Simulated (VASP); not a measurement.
Cd26SbTe27 (a cell with a defect), 54 atoms in the cell. The cell holds a defect, 54 atoms: a = 13.598 Å, b = 13.598 Å, c = 13.598 Å, α = 60.00°, β = 60.00°, γ = 60.00°. 

```yaml
Program: VASP 6.6.1
Task: electric field gradients
Functional: PBE
Potentials_or_basis: VASP PAW PBE potentials, release 64 (Sb, Cd, Te)
Cutoff: 520 eV
k_mesh: 2 × 2 × 2
Occupations: fermi-dirac, width 0.01 eV
Spin: no spin polarisation
Dipole_correction: no
Charge: 1
Further_INCAR_settings: LREAL = Auto; ALGO = Normal; EDIFF = 1e-08; NBANDS = 272; NELECT = 478.0
```

Potentials or basis: VASP PAW PBE potentials, release 64 (Sb, Cd, Te).

The run is started by

```bash
$ cat potpaw_PBE.64/Sb/POTCAR potpaw_PBE.64/Cd/POTCAR potpaw_PBE.64/Te/POTCAR > POTCAR
$ mpirun -np 1 vasp_std > vasp.out
```

Hardware: 1 × NVIDIA H100 80GB with 1 thread of AMD EPYC 7R13 Processor (Zen 3) (shared host).

Estimate the wall time of this run.

Wall time 5.4 min on 1 × NVIDIA H100 80GB with 1 thread of AMD EPYC 7R13 Processor (Zen 3), on a shared host, peak memory 2.9 GiB. Counts: scf iterations 25, k points 3.
